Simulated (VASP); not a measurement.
# Rb (P6_3/mmc) in VASP: further runs, part 3 of 3

VASP 6.6.1. The steps go on from the part before.

## (5) Relaxation of shape and atoms at fixed volume, PBE

This run uses another cell than the first one, of 50.33 Å³/atom.

INCAR reads:

```
SYSTEM = Rb
ALGO = Normal
EDIFF = 1E-7
EDIFFG = -0.005
ENCUT = 600
GGA = PE
IBRION = 2
ISIF = 4
ISMEAR = -1
LASPH = .TRUE.
LCHARG = .FALSE.
LREAL = .FALSE.
LWAVE = .FALSE.
NELM = 80
NSW = 50
PREC = Accurate
SIGMA = 0.05
```

KPOINTS reads:

```
k-points
0
G
  6 6 4
  0 0 0
```

POSCAR reads:

```
Rb
1.0
    4.1824089818      0.0000000000      0.0000000000
   -2.0912044909      3.6220724272      0.0000000000
    0.0000000000      0.0000000000     13.2896571621
Rb
4
Direct
    0.0000000000      0.0000000000      0.0000000000
    0.0000000000      0.0000000000      0.5000000000
    0.3333333333      0.6666666667      0.2500000000
    0.6666666667      0.3333333333      0.7500000000
```

Potentials or basis: VASP PAW PBE potentials, release 64 (Rb_sv).

The run is started by

```bash
cat potpaw_PBE.64/Rb_sv/POTCAR > POTCAR
mpirun -np 1 vasp_std > vasp.out
```

OUTCAR:

```text
SYSTEM = Rb
   EDIFF = 1E-7
   EDIFFG = -0.005
   ENCUT = 600
   GGA = PE
   IBRION = 2
   ISIF = 4
   ISMEAR = -1
   LASPH = .TRUE.
   LREAL = .FALSE.
   NELM = 80
   NSW = 50
   PREC = Accurate

 ion  position               nearest neighbor table
   1  0.000  0.000  0.000-   3 4.11   4 4.11   3 4.11   4 4.11   4 4.11   3 4.11
   2  0.000  0.000  0.500-   3 4.11   4 4.11   3 4.11   4 4.11   4 4.11   3 4.11
   3  0.333  0.667  0.250-   1 4.11   2 4.11   1 4.11   2 4.11   1 4.11   2 4.11
   4  0.667  0.333  0.750-   1 4.11   2 4.11   1 4.11   2 4.11   1 4.11   2 4.11

  LATTYP: Found a hexagonal cell.
 ALAT       =     4.1824089818
 C/A-ratio  =     3.1775125818

  Lattice vectors:

 A1 = (   4.1824089818,   0.0000000000,   0.0000000000)
 A2 = (  -2.0912044909,   3.6220724272,   0.0000000000)
 A3 = (   0.0000000000,   0.0000000000,  13.2896571621)

Analysis of symmetry for initial positions (statically):
=====================================================================
 Subroutine PRICEL returns:
 Original cell was already a primitive cell.

 Routine SETGRP: Setting up the symmetry group for a
 hexagonal supercell.

 Subroutine GETGRP returns: Found 24 space group operations
 (whereof 12 operations were pure point group operations)
 out of a pool of 24 trial point group operations.

The static configuration has the point symmetry D_3d.
 The point group associated with its full space group is D_6h.

Analysis of symmetry for dynamics (positions and initial velocities):
=====================================================================
 Subroutine PRICEL returns:
 Original cell was already a primitive cell.

 Routine SETGRP: Setting up the symmetry group for a
 hexagonal supercell.

 Subroutine GETGRP returns: Found 24 space group operations
 (whereof 12 operations were pure point group operations)
 out of a pool of 24 trial point group operations.

The dynamic configuration has the point symmetry D_3d.
 The point group associated with its full space group is D_6h.

 Subroutine INISYM returns: Found 24 space group operations
 (whereof 12 operations are pure point group operations),
 and found     1 'primitive' translations

[... 107 lines left out ...]
   EMIN   =  10.00;   EMAX   =-10.00  energy-range for DOS
   EFERMI =   0.00;   METHOD = LEGACY
   ISMEAR =    -1;   SIGMA  =   0.05  broadening in eV -4-tet -1-fermi 0-gaus
   EFERMI_NEDOS =   21; number of points for ismear=-14 and -15
   IALGO  =     38    algorithm
   IMIX   =      4    mixing-type and parameters
     AMIX     =   0.40;   BMIX     =  1.00
     AMIX_MAG =   1.60;   BMIX_MAG =  1.00
  volume/ion in A,a.u.               =      50.33       339.65
  Fermi-wavevector in a.u.,A,eV,Ry     =   0.922309  1.742912 11.573853  0.850654
  Thomas-Fermi vector in A             =   2.047822
   LORBIT       =      0    0 simple, 1 ext, 2 COOP (PROOUT), +10 PAW based schemes
   GGA     = PE    functional components
   LHFCALC =     F    Hartree Fock is set to
   AEXX    =    0.0000 exact exchange contribution
   IVDW    =     0    specifies the selected vdW correction
   LEPSILON=     F    determine dielectric tensor
   LRPA    =     F    only Hartree local field effects (RPA)
 conjugate gradient relaxation of ions
 non-spin polarized calculation
  energy-cutoff  :      600.00
  volume of cell :      201.32
 maximum number of plane-waves:      6791
 NGX is ok and might be reduce to    36

--------------------------------------- Ionic step        1  -------------------------------------------

 number of electron      36.0000000 magnetization

 Free energy of the ion-electron system (eV)
  ---------------------------------------------------
  ext. energy  EPLUGINS =         0.00000000
  ---------------------------------------------------
  free energy    TOTEN  =        -2.14195107 eV

  energy without entropy =       -2.09593553  energy(sigma->0) =       -2.11894330

------------------------ aborting loop because EDIFF is reached ----------------------------------------

  FORCE on cell =-STRESS in cart. coord.  units (eV):
  Direction    XX          YY          ZZ          XY          YZ          ZX
  --------------------------------------------------------------------------------------
  -------------------------------------------------------------------------------------
  Total        6.0738151      6.0738151      6.2642751      0.0000000     -0.0000000      0.0000000
  in kB       48.3364489     48.3364489     49.8521618      0.0000000     -0.0000000      0.0000000
  external PRESSURE =      48.8416865 kB  Pullay stress =       0.0000000 kB
[... 139 lines left out ...]
--------------------------------------- Ionic step        5  -------------------------------------------

 number of electron      36.0000000 magnetization

 Free energy of the ion-electron system (eV)
  ---------------------------------------------------
  ext. energy  EPLUGINS =         0.00000000
  ---------------------------------------------------
  free energy    TOTEN  =        -2.14286639 eV

  energy without entropy =       -2.09628348  energy(sigma->0) =       -2.11957493

 E-fermi :   1.8537     XC(G=0):  -7.1348

 val. band max:        1.8435010398   @ k =   0.5000   0.0000   0.0000
 cond. band min:       1.8702903164   @ k =   0.5000   0.0000   0.2500
 fundamental gap:      0.0267892766
 Fermi energy:         1.8537494194

 k-point     1 :       0.0000    0.0000    0.0000
  band No.  band energies     occupation
      1     -27.0246      2.00000
      2     -26.9964      2.00000
      3     -26.9949      2.00000
      4     -26.9664      2.00000
      5     -11.4897      2.00000
      6     -11.1899      2.00000
[... 545 lines left out ...]
  FREE ENERGIE OF THE ION-ELECTRON SYSTEM (eV)
  ---------------------------------------------------
  free  energy   TOTEN  =        -2.1428663854 eV

  energy  without entropy=       -2.0962834780  energy(sigma->0) =       -2.11957493

 reached required accuracy - stopping structural energy minimisation
```

OSZICAR:

```text
N       E                     dE             d eps       ncg     rms          rms(c)
DAV:   1     0.274169390727E+03    0.27417E+03   -0.16741E+04   924   0.154E+03
DAV:   2     0.191438127314E+02   -0.25503E+03   -0.25147E+03  1400   0.278E+02
DAV:   3    -0.135806692105E+01   -0.20502E+02   -0.20232E+02  1332   0.768E+01
[... 40 lines left out ...]
DAV:   2    -0.214503991847E+01    0.44128E-02   -0.47541E-03  1080   0.425E-01    0.228E-01
DAV:   3    -0.214284167713E+01    0.21982E-02   -0.49173E-03  1134   0.465E-01    0.475E-02
DAV:   4    -0.214286509768E+01   -0.23421E-04   -0.16690E-04  1114   0.793E-02    0.212E-02
DAV:   5    -0.214286646623E+01   -0.13685E-05   -0.16898E-05  1146   0.236E-02    0.353E-03
DAV:   6    -0.214286638542E+01    0.80808E-07   -0.81749E-07  1094   0.594E-03
   5 F= -.21428664E+01 E0= -.21195749E+01  d E =-.915320E-03
```

Run time: 10 min. Hardware: 1 thread of AMD EPYC 7R43 (Zen 3), shared host; peak memory 0.37 GiB.

What came out:

```
Free energy               : -2.1429 eV
Energy gained by relaxing : 0.2 meV/atom
Ionic steps               : 5
Pressure after relaxing   : 4.9 GPa
Band gap on the k mesh    : zero (bands 18 and 19 overlap by 2.58 eV)
```

The path:
```tsv
step	energy change (eV)	largest force (eV/Å)	pressure (GPa)	volume (Å³)
1	0.0000	0.0000	4.88	201.32
2	-0.0003	0.0000	4.88	201.32
3	-0.0008	0.0000	4.88	201.32
4	-0.0006	0.0000	4.87	201.32
5	-0.0009	0.0000	4.87	201.32
```

Final structure:
```
CELL_PARAMETERS angstrom
4.16274 0.00000 0.00000
-2.08137 3.60504 0.00000
0.00000 0.00000 13.41557
ATOMIC_POSITIONS crystal
Rb 0.00000 0.00000 0.00000
Rb 0.00000 0.00000 0.50000
Rb 0.33333 0.66667 0.25000
Rb 0.66667 0.33333 0.75000
```

## (6) Summary

```csv
task,cell,cutoff (eV),gap on the mesh (eV),pressure (GPa)
single point,"a = 5.105, b = 5.105, c = 16.220 Å, angles 90.0, 90.0, 120.0°, 4 atoms",520,none,0.0
relaxation of shape and atoms at fixed volume,"relaxed from a = 3.761, b = 3.761, c = 11.951 Å, angles 90.0, 90.0, 120.0°, 4 atoms",600,none,11.1
relaxation of shape and atoms at fixed volume,"relaxed from a = 4.182, b = 4.182, c = 13.290 Å, angles 90.0, 90.0, 120.0°, 4 atoms",600,none,4.9
```

Alike in all rows: level PBE; potentials or basis VASP PAW PBE potentials, release 64 (Rb_sv); no spin polarisation; k mesh 6 × 6 × 4; smearing fermi-dirac 0.05 eV.

Absolute energies hang on the potentials; compare differences alone.

The gap in the log of VASP goes by the Fermi energy; the results here count the filled bands.